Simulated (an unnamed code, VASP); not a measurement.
# Two plane-wave programs on C

File INCAR:

```
PREC     = Accurate       # precision mode
ENCUT    = 520            # plane-wave cutoff, eV
EDIFF    = 1E-6           # SCF threshold, eV
ISMEAR   = 0              # smearing method
SIGMA    = 0.03           # smearing width, eV
LREAL    = False          # projectors in reciprocal space
LASPH    = True           # aspherical terms in the spheres
NELM     = 100            # most SCF steps
ALGO     = Normal         # electronic algorithm
ISIF     = 2              # what is computed and relaxed
LWAVE    = False          # write WAVECAR
LCHARG   = True           # write CHGCAR
LELF     = True           # ELF
LVHAR    = True         
NBANDS   = 26             # bands
```

Contents of KPOINTS:

```
Automatic mesh
0
Gamma
  15 15 3
```

File POSCAR:

```
C
1.0
   -1.2226660053     -2.1164534110      0.0000000000
    1.2226660053     -2.1164534110      0.0000000000
    0.2717035567     -1.8812919209     13.4515291704
C
8
Direct
    0.2916297670      0.2638519893      0.1250000000
    0.7082964337      0.6249631004      0.3750000000
    0.1249631004     -0.0139257885      0.6250000000
    0.5416297670      0.3471853226      0.8750000000
    0.6250368996      0.5972591219      0.1250000000
    0.0417035663     -0.0416297670      0.3750000000
    0.4583702330      0.3194813441      0.6250000000
   -0.1249631004     -0.3194075448      0.8750000000
```

Input for the unnamed code:

```yaml
crystal:
  lattice:
    - [-1.2226660053, -2.116453411, 0.0]
    - [1.2226660053, -2.116453411, 0.0]
    - [0.2717035567, -1.8812919209, 13.4515291704]
  atoms:
    - { symbol: C, position: [0.291629767, 0.2638519893, 0.125] }
    - { symbol: C, position: [0.7082964337, 0.6249631004, 0.375] }
    - { symbol: C, position: [0.1249631004, -0.0139257885, 0.625] }
    - { symbol: C, position: [0.541629767, 0.3471853226, 0.875] }
    - { symbol: C, position: [0.6250368996, 0.5972591219, 0.125] }
    - { symbol: C, position: [0.0417035663, -0.041629767, 0.375] }
    - { symbol: C, position: [0.458370233, 0.3194813441, 0.625] }
    - { symbol: C, position: [-0.1249631004, -0.3194075448, 0.875] }
basis:
  ecutwfc: 520.0
kpoints:
  mp_grid: { grid: [15, 15, 3] }
hamiltonian:
  xc: lda
  pseudopotentials: { kind: paw, paw: { folder: soft_1 } }
scf:
  occupations: { method: gaussian, width: 0.03 }
output:
  forces: true
  stress: true
  eigenvalues: true
```

Alike in both runs: task single point; functional LDA; k mesh 15 × 15 × 3; occupations gaussian, width 0.03 eV; no spin polarisation.

|  | VASP | unnamed code |
| --- | --- | --- |
| version | VASP 6.6.1 | unnamed code |
| potentials or method | VASP PAW LDA potentials, release 64 (C), cutoff 520 eV | scalar-relativistic, plane waves, PAW |
| valence electrons in the cell | 32 | 32 |

The unnamed code gave:

| Item | Value |
| --- | --- |
| gap on the k mesh at the Fermi level (eV) | 0.13 |
| least direct gap on the mesh (eV) | 0.13 |
| pressure (GPa) | 0.1 |
| traceless stress, the component that is largest in VASP (GPa) | 0.30 |
| rms of the force components (eV/Å) | 0.012 |

Which values does VASP return?

gap on the k mesh at the Fermi level (eV): 0.13; least direct gap on the mesh (eV): 0.13; pressure (GPa): 1.0; traceless stress, the component that is largest in VASP (GPa): -0.72; rms of the force components (eV/Å): 0.012.

LDA's correlation is that of Perdew and Zunger in VASP and of Perdew and Wang (1992) in the unnamed code. Atom by atom the forces differ by 0.000 eV/Å (rms over components).

Cost of the runs:

|  | unnamed code | VASP |
| --- | --- | --- |
| wall time | 23 s | not given |
| run on | 4 threads | 1 core |
| processor | Arm Neoverse N1 | Intel Xeon Platinum 8259CL (Skylake/Cascade Lake) |
| launch command | `dft run input.yaml --threads 4 --pin off --max-ram 8192MiB --backend cpu --events-out ev --progress --plain --runs-dir out` | `mpirun -np 1 vasp_std > vasp.out` |

Each time is that of a single run on a host shared with other jobs, which can slow it. A time includes anything else that the run computed. The unnamed code was a development build.
